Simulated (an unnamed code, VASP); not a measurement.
**Two plane-wave programs on Ca**

```
CELL_PARAMETERS angstrom
-2.27360 2.27360 2.17280
2.27360 -2.27360 2.17280
2.27360 2.27360 -2.17280
ATOMIC_POSITIONS crystal
Ca 0.00000 0.00000 0.00000
```

Change from the starting cell: strain +0.015 along x and y, -0.030 along z, atoms carried along.

Alike in both runs: task single point; functional r2SCAN; k mesh 16 × 16 × 16; occupations gaussian, width 0.15 eV; no spin polarisation.

|  | VASP | unnamed code |
| --- | --- | --- |
| version | VASP 6.6.1 | unnamed code |
| potentials or method | VASP PAW PBE potentials, release 64 (Ca_sv) | scalar-relativistic, plane waves, PAW |
| plane-wave cutoff (eV) | 520 | 500 |
| valence electrons in the cell | 10 | 10 |

```csv
,VASP,unnamed code,unnamed code less VASP
gap on the k mesh at the Fermi level (eV),none,none,-
pressure (GPa),-0.6,-0.6,-0.04
"traceless stress, the component that is largest in VASP (GPa)",0.08,0.08,0.000
```

VASP's potentials were made for PBE, not for r2SCAN. A gap of «none» marks a metal or a gap that the smearing closes.

Time and hardware:

|  | VASP | unnamed code |
| --- | --- | --- |
| wall time | not given | 16 s |
| run on | 1 core | 1 thread |
| processor | AMD EPYC 7R43 (Zen 3) | Arm Neoverse V1 |
| launch command | `mpirun -np 1 vasp_std > vasp.out` | `dft run input.yaml --threads 1 --pin off --max-ram 2560MiB --backend cpu --events-out ev --progress --plain --runs-dir out` |

Each run was timed once on a host shared with other jobs, which can slow it. A time includes anything else that the run computed. The unnamed code was a development build.
